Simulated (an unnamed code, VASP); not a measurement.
**HfTeSe5 in VASP and in the unnamed code**

File INCAR:

```
SYSTEM = HfTeSe5
PREC = Accurate ; ENCUT = 500
EDIFF = 1E-6 ; ISMEAR = 0
SIGMA = 0.1 ; LREAL = .FALSE.
LASPH = .TRUE. ; NELM = 120
ALGO = Normal ; ISIF = 2
LWAVE = .FALSE. ; LCHARG = .FALSE.
GGA = PE ; NBANDS = 59
GGA_COMPAT = .FALSE.
```

KPOINTS

```
regular mesh
0
G
  4 4 1
  0 0 0
```

POSCAR

```
HfTeSe5
1.0
    5.3226982393      0.0000000000      0.0000000000
    0.0000000000      5.1223714108      0.0000000000
    0.0000000000      0.0000000000     17.6019122108
Hf Te Se
2 2 10
Direct
    0.0000000000      0.9037105504      0.0942270505
    0.5000000000      0.0962894496      0.5942270505
    0.0000000000      0.0958032241      0.4279632565
    0.5000000000      0.9041967759      0.9279632565
    0.0000000000      0.4195236879      0.1283603751
    0.0000000000      0.7056846388      0.3448397298
    0.0000000000      0.0705131991      0.2371241129
    0.5000000000      0.1951131841      0.4463289001
    0.5000000000      0.0035755120      0.0711565751
    0.5000000000      0.2943153612      0.8448397298
    0.5000000000      0.5804763121      0.6283603751
    0.5000000000      0.9294868009      0.7371241129
    0.0000000000      0.8048868159      0.9463289001
    0.0000000000      0.9964244880      0.5711565751
```

Input for the unnamed code:

```yaml
crystal:
  lattice:
    - [5.3226982393, 0.0, 0.0]
    - [0.0, 5.1223714108, 0.0]
    - [0.0, 0.0, 17.6019122108]
  atoms:
    - { symbol: Hf, position: [0.0, 0.9037105504, 0.0942270505] }
    - { symbol: Hf, position: [0.5, 0.0962894496, 0.5942270505] }
    - { symbol: Te, position: [0.0, 0.0958032241, 0.4279632565] }
    - { symbol: Te, position: [0.5, 0.9041967759, 0.9279632565] }
    - { symbol: Se, position: [0.0, 0.4195236879, 0.1283603751] }
    - { symbol: Se, position: [0.0, 0.7056846388, 0.3448397298] }
    - { symbol: Se, position: [0.0, 0.0705131991, 0.2371241129] }
    - { symbol: Se, position: [0.5, 0.1951131841, 0.4463289001] }
    - { symbol: Se, position: [0.5, 0.003575512, 0.0711565751] }
    - { symbol: Se, position: [0.5, 0.2943153612, 0.8448397298] }
    - { symbol: Se, position: [0.5, 0.5804763121, 0.6283603751] }
    - { symbol: Se, position: [0.5, 0.9294868009, 0.7371241129] }
    - { symbol: Se, position: [0.0, 0.8048868159, 0.9463289001] }
    - { symbol: Se, position: [0.0, 0.996424488, 0.5711565751] }
basis:
  ecutwfc: 420
kpoints:
  mp_grid: { grid: [4, 4, 1] }
hamiltonian:
  xc: pbe
scf:
  occupations: { method: gaussian, width: 0.1 }
  lower_state_search: "off"
output:
  forces: true
  stress: true
  eigenvalues: true
```

Alike in both runs: task single point; functional PBE; k mesh 4 × 4 × 1; occupations gaussian, width 0.1 eV; no spin polarisation.

|  | VASP | unnamed code |
| --- | --- | --- |
| version | VASP 6.6.1 | unnamed code |
| potentials or method | VASP PAW PBE potentials, release 64 (Hf_pv, Te, Se) | scalar-relativistic, plane waves, PAW |
| plane-wave cutoff (eV) | 500 | 420 |
| valence electrons in the cell | 92 | 244 |

```tsv
	VASP	unnamed code	unnamed code less VASP
gap on the k mesh at the Fermi level (eV)	0.28	0.27	-0.005
least direct gap on the mesh (eV)	0.30	0.30	0.000
pressure (GPa)	1.1	1.2	+0.08
traceless stress, the component that is largest in VASP (GPa)	1.66	1.68	+0.015
rms of the force components (eV/Å)	0.212	0.204	-0.0079
```

Atom by atom the forces differ by 0.014 eV/Å (rms over components). The functional is the same, so the differences come from potentials, cutoffs and numerics. VASP's potentials hold 92 valence electrons a cell and the unnamed code's 244, so a difference there can come from the potentials and not from the codes.

Spin-orbit coupling is off throughout.

How long it took:

- unnamed code: 45 s of wall time on 1 thread of an Intel Xeon Platinum 8259CL (Skylake/Cascade Lake), started by `dft run input.yaml --threads 1 --pin off --max-ram 2560MiB --backend cpu --events-out ev --progress --plain --runs-dir out`.

Each run was timed once on a shared host, so it is rough. A run may also have computed things that aren't shown. The unnamed code was a development build.
